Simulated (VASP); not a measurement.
# BiTe (P6_3mc) in VASP: relaxation of cell and atoms with PBE

Aim: the relaxation of cell and atoms of BiTe with PBE.

Everything below comes from runs of VASP 6.6.1. Logs are shortened: lines on timing, memory, paths and dates and some standing lists are left out, and cuts for length are marked.

## Step 1: The cell of the first run

The structure is hexagonal, space group P6_3mc (No. 186). The conventional cell has a = 4.907 Å, b = 4.907 Å, c = 8.037 Å, α = 90.00°, β = 90.00°, γ = 120.00°. Bi (site symmetry 3m) has 4 Te at 3.01 Å within 4.0 Å. Within 4.0 Å of Te (site symmetry 3m) lie 4 Bi at 3.01 Å.

## Step 2: Relaxation of cell and atoms, PBE

File INCAR:

```
  ALGO = Normal
  EDIFF = 1E-7
  EDIFFG = -0.01
  ENCUT = 600
  GGA = PE
  IBRION = 2
  ISIF = 3
  ISMEAR = 0
  LASPH = T
  LCHARG = F
  LREAL = F
  LWAVE = F
  NELM = 60
  NSW = 80
  PREC = Accurate
  SIGMA = 0.05
```

File KPOINTS:

```
k-points
0
Gamma
  8 8 4
```

File POSCAR:

```
BiTe
1.0
    4.9072556816      0.0000000000      0.0000000000
   -2.4536278408      4.2498080831      0.0000000000
    0.0000000000      0.0000000000      8.0369517999
Bi Te
2 2
Direct
    0.6666666667      0.3333333333      0.0000000000
    0.3333333333      0.6666666667      0.5000000000
    0.6666666667      0.3333333333      0.6252000000
    0.3333333333      0.6666666667      0.1252000000
```

Potentials or basis: VASP PAW PBE potentials, release 64 (Bi_d, Te).

Launch:

```console
$ cat potpaw_PBE.64/Bi_d/POTCAR potpaw_PBE.64/Te/POTCAR > POTCAR
$ mpirun -np 1 vasp_std > vasp.out
```

OUTCAR:

```text
EDIFF = 1E-7
   EDIFFG = -0.01
   ENCUT = 600
   GGA = PE
   IBRION = 2
   ISIF = 3
   ISMEAR = 0
   LASPH = T
   LREAL = F
   NELM = 60
   NSW = 80
   PREC = Accurate

 ion  position               nearest neighbor table
   1  0.667  0.333  0.000-   4 3.01   4 3.01   4 3.01   3 3.01
   2  0.333  0.667  0.500-   3 3.01   3 3.01   3 3.01   4 3.01
   3  0.667  0.333  0.625-   2 3.01   2 3.01   2 3.01   1 3.01
   4  0.333  0.667  0.125-   1 3.01   1 3.01   1 3.01   2 3.01

  LATTYP: Found a hexagonal cell.
 ALAT       =     4.9072556816
 C/A-ratio  =     1.6377691161

  Lattice vectors:

 A1 = (   4.9072556816,   0.0000000000,   0.0000000000)
 A2 = (  -2.4536278408,   4.2498080831,   0.0000000000)
 A3 = (   0.0000000000,   0.0000000000,   8.0369517999)

Analysis of symmetry for initial positions (statically):
=====================================================================
 Subroutine PRICEL returns:
 Original cell was already a primitive cell.

 Routine SETGRP: Setting up the symmetry group for a
 hexagonal supercell.

 Subroutine GETGRP returns: Found 12 space group operations
 (whereof  6 operations were pure point group operations)
 out of a pool of 24 trial point group operations.

The static configuration has the point symmetry C_3v.
 The point group associated with its full space group is C_6v.

Analysis of symmetry for dynamics (positions and initial velocities):
=====================================================================
 Subroutine PRICEL returns:
 Original cell was already a primitive cell.

 Routine SETGRP: Setting up the symmetry group for a
 hexagonal supercell.

 Subroutine GETGRP returns: Found 12 space group operations
 (whereof  6 operations were pure point group operations)
 out of a pool of 24 trial point group operations.

The dynamic configuration has the point symmetry C_3v.
 The point group associated with its full space group is C_6v.

 Subroutine INISYM returns: Found 12 space group operations
 (whereof  6 operations are pure point group operations),
 and found     1 'primitive' translations

----------------------------------------------------------------------------------------

                                     Primitive cell

  volume of cell :     167.6098

  direct lattice vectors                    reciprocal lattice vectors
     4.907255682  0.000000000  0.000000000     0.203779885  0.117652372  0.000000000
    -2.453627841  4.249808083  0.000000000     0.000000000  0.235304743  0.000000000
     0.000000000  0.000000000  8.036951800     0.000000000  0.000000000  0.124425283

  length of vectors
     4.907255682  4.907255682  8.036951800     0.235304743  0.235304743  0.124425283

  position of ions in fractional coordinates (direct lattice)
     0.666666667  0.333333333  0.000000000
     0.333333333  0.666666667  0.500000000
     0.666666667  0.333333333  0.625200000
     0.333333333  0.666666667  0.125200000

  ion indices of the primitive-cell ions
   primitive index   ion index
                 1           1
                 2           2
                 3           3
                 4           4

----------------------------------------------------------------------------------------

 KPOINTS: k-points

Automatic generation of k-mesh.
 Grid dimensions read from file:
 generate k-points for:    8    8    4

 Generating k-lattice:

  Cartesian coordinates                     Fractional coordinates (reciprocal lattice)
     0.025472486  0.014706546  0.000000000     0.125000000  0.000000000  0.000000000
     0.000000000  0.029413093  0.000000000     0.000000000  0.125000000  0.000000000
     0.000000000  0.000000000  0.031106321     0.000000000  0.000000000  0.250000000

  Length of vectors
     0.029413093  0.029413093  0.031106321

  Shift w.r.t. Gamma in fractional coordinates (k-lattice)
     0.000000000  0.000000000  0.000000000

 Subroutine IBZKPT returns following result:
 ===========================================

 Found     30 irreducible k-points:

 Following reciprocal coordinates:
            Coordinates               Weight
  0.000000  0.000000  0.000000      1.000000
  0.125000  0.000000  0.000000      6.000000
  0.250000  0.000000  0.000000      6.000000
  0.375000  0.000000  0.000000      6.000000
  0.500000  0.000000  0.000000      3.000000
  0.125000  0.125000  0.000000      6.000000
[... 16 lines left out ...]
  0.250000  0.000000  0.500000      6.000000
  0.375000  0.000000  0.500000      6.000000
 [... further k-points ...]
   k-points           NKPTS =     30   k-points in BZ     NKDIM =     30   number of bands    NBANDS=     25
   number of dos      NEDOS =    301   number of ions     NIONS =      4
   total plane-waves  NPLWV = 102400
   dimension x,y,z NGX =    40 NGY =   40 NGZ =   64
   dimension x,y,z NGXF=    80 NGYF=   80 NGZF=  128
   ions per type =               2   2
   NGX,Y,Z   is equivalent  to a cutoff of  13.55, 13.55, 13.24 a.u.
   NGXF,Y,Z  is equivalent  to a cutoff of  27.10, 27.10, 26.48 a.u.
 SYSTEM =  unknown system
   PREC   = accura    normal or accurate (medium, high low for compatibility)
   ISTART =      0    job   : 0-new  1-cont  2-samecut
   ICHARG =      2    charge: 1-file 2-atom 10-const
   ISPIN  =      1    spin polarized calculation?
   LNONCOLLINEAR =      F non collinear calculations
   LSORBIT =      F    spin-orbit coupling
   LASPH  =      T    aspherical Exc in radial PAW
   ENCUT  =  600.0 eV  44.10 Ry    6.64 a.u.   9.80  9.80 16.05*2*pi/ulx,y,z
   NELM   =     60;   NELMIN=  2; NELMDL= -5     # of ELM steps
   EDIFF  = 0.1E-06   stopping-criterion for ELM
   LREAL  =      F    real-space projection
   EDIFFG = -.1E-01   stopping-criterion for IOM
   NSW    =     80    number of steps for IOM
   IBRION =      2    ionic relax: 0-MD 1-quasi-New 2-CG
   NFREE  =      1    steps in history (QN), initial steepest desc. (CG)
   ISIF   =      3    stress and relaxation
   ISYM   =      2    0-nonsym 1-usesym 2-fastsym
   POTIM  = 0.5000    time-step for ionic-motion
   TEBEG  =    0.0;   TEEND  =   0.0 temperature during run
   PSTRESS=    0.0 pullay stress
   NELECT =      42.0000    total number of electrons
   NUPDOWN=      -1.0000    fix difference up-down
   EMIN   =  10.00;   EMAX   =-10.00  energy-range for DOS
   EFERMI =   0.00;   METHOD = LEGACY
   ISMEAR =     0;   SIGMA  =   0.05  broadening in eV -4-tet -1-fermi 0-gaus
   EFERMI_NEDOS =   21; number of points for ismear=-14 and -15
   IALGO  =     38    algorithm
   IMIX   =      4    mixing-type and parameters
     AMIX     =   0.40;   BMIX     =  1.00
     AMIX_MAG =   1.60;   BMIX_MAG =  1.00
  volume/ion in A,a.u.               =      41.90       282.77
  Fermi-wavevector in a.u.,A,eV,Ry     =   1.032107  1.950400 14.493542  1.065245
  Thomas-Fermi vector in A             =   2.166289
   LORBIT       =      0    0 simple, 1 ext, 2 COOP (PROOUT), +10 PAW based schemes
   GGA     = PE    functional components
   LHFCALC =     F    Hartree Fock is set to
   AEXX    =    0.0000 exact exchange contribution
   IVDW    =     0    specifies the selected vdW correction
   LEPSILON=     F    determine dielectric tensor
   LRPA    =     F    only Hartree local field effects (RPA)
 conjugate gradient relaxation of ions
 non-spin polarized calculation
 Gauss-broadening in eV      SIGMA  =   0.05
  energy-cutoff  :      600.00
  volume of cell :      167.61
 maximum number of plane-waves:      5614
 NGX is ok and might be reduce to    40

--------------------------------------- Ionic step        1  -------------------------------------------

 number of electron      42.0000008 magnetization

 Free energy of the ion-electron system (eV)
  ---------------------------------------------------
  ext. energy  EPLUGINS =         0.00000000
  ---------------------------------------------------
  free energy    TOTEN  =       -12.71283891 eV

  energy without entropy =      -12.70943981  energy(sigma->0) =      -12.71113936

------------------------ aborting loop because EDIFF is reached ----------------------------------------

  FORCE on cell =-STRESS in cart. coord.  units (eV):
  Direction    XX          YY          ZZ          XY          YZ          ZX
  --------------------------------------------------------------------------------------
  -------------------------------------------------------------------------------------
  Total        4.6426154      4.6426154      5.3040488      0.0000000      0.0000000      0.0000000
  in kB       44.3786333     44.3786333     50.7012568      0.0000000      0.0000000      0.0000000
  external PRESSURE =      46.4861744 kB  Pullay stress =       0.0000000 kB
[... 95 lines left out ...]
  FREE ENERGIE OF THE ION-ELECTRON SYSTEM (eV)
  ---------------------------------------------------
  free  energy   TOTEN  =       -13.0512034022 eV

  energy  without entropy=      -13.0450372755  energy(sigma->0) =      -13.04812034

[... ionic steps 4 to 25 ...]

--------------------------------------- Ionic step       26  -------------------------------------------

 number of electron      41.9999997 magnetization

------------------------ aborting loop because EDIFF is reached ----------------------------------------

  FORCE on cell =-STRESS in cart. coord.  units (eV):
  Direction    XX          YY          ZZ          XY          YZ          ZX
  --------------------------------------------------------------------------------------
  -------------------------------------------------------------------------------------
  Total       -0.0451957     -0.0451957     -0.0782103      0.0000000      0.0000000     -0.0000000
  in kB       -0.3595132     -0.3595132     -0.6221312      0.0000000      0.0000000     -0.0000000
  external PRESSURE =      -0.4470525 kB  Pullay stress =       0.0000000 kB
[... 61 lines left out ...]
  energy  without entropy=      -13.2111922430  energy(sigma->0) =      -13.21440410

--------------------------------------- Ionic step       28  -------------------------------------------

 number of electron      41.9999998 magnetization

 Free energy of the ion-electron system (eV)
  ---------------------------------------------------
  ext. energy  EPLUGINS =         0.00000000
  ---------------------------------------------------
  free energy    TOTEN  =       -13.21765956 eV

  energy without entropy =      -13.21121781  energy(sigma->0) =      -13.21443869

 E-fermi :   3.3878     XC(G=0):  -7.4267

 val. band max:        3.3856287304   @ k =   0.2500   0.1250   0.5000
 cond. band min:       3.3923809787   @ k =   0.2500   0.0000   0.2500
 fundamental gap:      0.0067522483
 Fermi energy:         3.3878181667

 k-point     1 :       0.0000    0.0000    0.0000
  band No.  band energies     occupation
      1     -20.0527      2.00000
      2     -20.0527      2.00000
      3     -20.0527      2.00000
      4     -20.0527      2.00000
      5     -19.9632      2.00000
      6     -19.9632      2.00000
[... 661 lines left out ...]
     24       5.1220      0.00000
     25       5.2465      0.00000

 [... further k-points ...]

------------------------ aborting loop because EDIFF is reached ----------------------------------------

  FORCE on cell =-STRESS in cart. coord.  units (eV):
  Direction    XX          YY          ZZ          XY          YZ          ZX
  --------------------------------------------------------------------------------------
  -------------------------------------------------------------------------------------
  Total        0.0317610      0.0317610     -0.0262049      0.0000000      0.0000000      0.0000000
  in kB        0.2532198      0.2532198     -0.2089231      0.0000000      0.0000000      0.0000000
  external PRESSURE =       0.0991722 kB  Pullay stress =       0.0000000 kB
[... 19 lines left out ...]
  FREE ENERGIE OF THE ION-ELECTRON SYSTEM (eV)
  ---------------------------------------------------
  free  energy   TOTEN  =       -13.2176595618 eV

  energy  without entropy=      -13.2112178111  energy(sigma->0) =      -13.21443869

 reached required accuracy - stopping structural energy minimisation
```

Run time: 57 min. Hardware: 1 thread of Intel Xeon 8259CL, shared host; peak memory 0.42 GiB.

Results:

```yaml
Free_energy: -13.2177 eV
Relaxed_volume: 50.24 Å³/atom
Relaxed_cell: a = 4.814 Å, b = 4.814 Å, c = 10.011 Å, α = 90.00°, β = 90.00°, γ = 120.00°
Space_group_after_relaxing_to_0.1_Å: P6_3mc (No. 186)
Energy_gained_by_relaxing: 126.2 meV/atom
Ionic_steps: 28
Pressure_after_relaxing: 0.0 GPa
Largest_force_after_relaxing: 0.004 eV/Å
Band_gap_on_the_k_mesh: zero (bands 21 and 22 overlap by 1.15 eV)
```

Forces on the atoms (eV/Å):
```
Bi   0.000  0.000  0.004
Bi   0.000  0.000  0.004
Te   0.000  0.000 -0.004
Te   0.000  0.000 -0.004
```

Step by step:
| step | energy change (eV) | largest force (eV/Å) | pressure (GPa) | volume (Å³) |
| --- | --- | --- | --- | --- |
| 1 | 0.0000 | 0.5767 | 4.65 | 167.61 |
| 2 | -0.3226 | 0.4100 | -1.02 | 198.86 |
| 3 | -0.3384 | 0.4148 | -0.24 | 192.23 |
| 4 | -0.3892 | 0.3255 | -0.09 | 192.04 |
| 5 | -0.4616 | 0.0705 | 0.78 | 191.24 |
| 6 | -0.4628 | 0.0059 | 0.61 | 191.38 |
| 7 | -0.4749 | 0.0516 | -0.15 | 198.65 |
| 8 | -0.4754 | 0.0430 | -0.02 | 197.36 |
| 9 | -0.4770 | 0.0566 | 0.02 | 197.48 |
| 10 | -0.4803 | 0.0952 | 0.15 | 197.83 |
| 11 | -0.4800 | 0.1664 | 0.42 | 198.39 |
| 12 | -0.4814 | 0.1312 | 0.28 | 198.13 |
| 13 | -0.4818 | 0.1298 | 0.27 | 198.31 |
| 14 | -0.4830 | 0.1258 | 0.23 | 198.82 |
| 15 | -0.4852 | 0.1179 | 0.15 | 199.85 |
| 16 | -0.4883 | 0.1071 | -0.01 | 201.88 |
| 17 | -0.4919 | 0.0647 | -0.33 | 205.85 |
| 18 | -0.4939 | 0.0515 | -0.34 | 206.20 |
| 19 | -0.4976 | 0.0086 | -0.41 | 207.15 |
| 20 | -0.5010 | 0.0176 | -0.22 | 205.53 |
| 21 | -0.5022 | 0.0445 | -0.04 | 204.03 |
| 22 | -0.5022 | 0.0465 | -0.03 | 203.92 |
| 23 | -0.5026 | 0.0412 | -0.03 | 203.70 |
| 24 | -0.5037 | 0.0246 | -0.03 | 203.03 |
| 25 | -0.5047 | 0.0078 | -0.04 | 201.70 |
| 26 | -0.5047 | 0.0144 | -0.04 | 201.42 |
| 27 | -0.5048 | 0.0033 | 0.05 | 200.61 |
| 28 | -0.5048 | 0.0045 | 0.01 | 200.96 |

Final structure:
```
CELL_PARAMETERS angstrom
4.81446 0.00000 0.00000
-2.40723 4.16945 0.00000
0.00000 0.00000 10.01108
ATOMIC_POSITIONS crystal
Bi 0.66667 0.33333 0.00144
Bi 0.33333 0.66667 0.50144
Te 0.66667 0.33333 0.62376
Te 0.33333 0.66667 0.12376
```

Caveat: the volume moved by over 15 % at a fixed basis, so the end points are rough; spin-orbit coupling is left out, which moves the levels of the heavy elements; this functional lacks dispersion, which binds layers or chains, so the pressure and a relaxed spacing across them are unreliable.
